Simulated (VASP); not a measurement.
A run of VASP 6.6.1:

INCAR

```
  PREC = Accurate
  ENCUT = 600
  EDIFF = 1E-8
  ISMEAR = 0
  SIGMA = 0.01
  LREAL = F
  LASPH = T
  NELM = 120
  ALGO = Normal
  ISIF = 2
  LWAVE = F
  LCHARG = F
  GGA = CA
  NBANDS = 11
  IBRION = 8
  NSW = 1
  LEPSILON = T
  GGA_COMPAT = F
```

The input KPOINTS:

```
Automatic mesh
0
Gamma
  12 12 12
```

The input POSCAR:

```
BN
1.0
    0.0000000000      1.7902747002      1.7902747002
    1.7902747002      0.0000000000      1.7902747002
    1.7902747002      1.7902747002      0.0000000000
B N
1 1
Direct
    0.0000000000      0.0000000000      0.0000000000
    0.2500000000      0.2500000000      0.2500000000
```

Potentials or basis: VASP PAW LDA potentials, release 64 (B, N).

Run with:

```bash
$ cat potpaw_LDA.64/B/POTCAR potpaw_LDA.64/N/POTCAR > POTCAR
$ mpirun -np 1 vasp_std > vasp.out
```

Hardware: 1 thread of Intel Xeon 8481C (shared host).

Q: Estimate the wall time of this run.

A: It took 3.6 min on 1 thread of Intel Xeon 8481C, with other jobs on the host, peak memory 0.21 GiB. Counts: scf iterations 101, k points 72.
